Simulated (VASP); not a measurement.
Input of a VASP 6.6.1 run:

File INCAR:

```
PREC = Accurate ; ENCUT = 400
EDIFF = 1E-6 ; ISMEAR = 0
SIGMA = 0.04 ; LREAL = F
LASPH = T ; NELM = 120
ALGO = Normal ; ISIF = 2
LWAVE = F ; LCHARG = F
LDIPOL = T ; IDIPOL = 3
DIPOL = 0.5 0.5 0.425 ; GGA = PS
IVDW = 13 ; NBANDS = 20
GGA_COMPAT = F ; NELMDL = -8
```

The input KPOINTS:

```
Automatic mesh
0
Gamma
  12 12 1
```

Contents of POSCAR:

```
WSe2
1.0
    3.2499137786      0.0000000000      0.0000000000
   -1.6249568893      2.8145078924      0.0000000000
    0.0000000000      0.0000000000     21.5600000000
Se W
2 1
Direct
    0.6666666667      0.3333333333      0.3476177722
    0.6666666667      0.3333333333      0.5032898285
    0.3333333333      0.6666666667      0.4254450672
```

Potentials or basis: VASP PAW PBE potentials, release 64 (Se, W_sv).

The run is started by

```sh
$ cat potpaw_PBE.64/Se/POTCAR potpaw_PBE.64/W_sv/POTCAR > POTCAR
$ mpirun -np 1 vasp_std > vasp.out
```

**Question.** What does it give for the band gap on the k mesh?

**Answer.** 1.66 eV (least direct gap 1.77 eV).

**Question.** Estimate the largest force.

**Answer.** 0.062 eV/Å.

Forces in eV/Å, atoms in the order of the input:
```
Se   0.000  0.000 -0.062
Se   0.000  0.000  0.056
W    0.000  0.000  0.006
```

Caveat: the PAW data sets were made with another functional, which shifts forces and pressure a little; spin-orbit coupling is left out, which moves the levels of the heavy elements.

Timing: the PBEsol+D4 single point behind this (3 atoms in its input) took 81 s on one MPI rank of Intel Xeon 8481C. The host was shared with other jobs.
